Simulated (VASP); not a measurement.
# Ni: single point with PBEsol

The system is Ni.

```
Ni
1.0
     0.00000    1.72920    1.72920
     1.72920    0.00000    1.72920
     1.72920    1.72920    0.00000
Ni
1
Direct
  0.50000 0.50000 0.50000
```

```yaml
Program: VASP 6.6.1
Task: single point
Functional: PBEsol
Potentials_or_basis: VASP PAW PBE potentials, release 64 (Ni)
Cutoff: 600 eV
k_mesh: 8 × 8 × 8
Occupations: gaussian, width 0.1 eV
Spin: no spin polarisation
```

```yaml
Pressure: 0.0 GPa
Band_gap_on_the_k_mesh: zero (bands 5 and 6 overlap by 1.03 eV)
```

Levels at points of the mesh, in eV from the Fermi level:
```csv
k point,band 1,band 2,band 3,band 4,band 5,band 6,band 7,band 8,band 9,band 10
"(0.00, 0.00, 0.00)",-9.24,-2.01,-2.01,-2.01,-0.81,-0.81,24.26,28.55,28.55,28.55
"(0.50, 0.00, 0.00)",-4.74,-2.05,-2.05,-0.27,-0.02,-0.02,6.41,22.73,25.74,25.74
"(0.50, 0.50, 0.00)",-4.61,-3.99,-0.03,0.18,0.18,2.61,9.98,15.45,15.45,20.63
```

It took 5.7 s on 1 thread of Intel Xeon 8481C (shared host), peak memory 0.12 GiB.

Caveat: the k points lie up to 0.39 Å⁻¹ apart, too coarse for converged energies and pressures of a metal; the PAW data sets were made with another functional, which shifts forces and pressure a little; the run has no spin polarisation. Spin polarisation is off, so any magnetic state and its effect on volume and gap are missing.
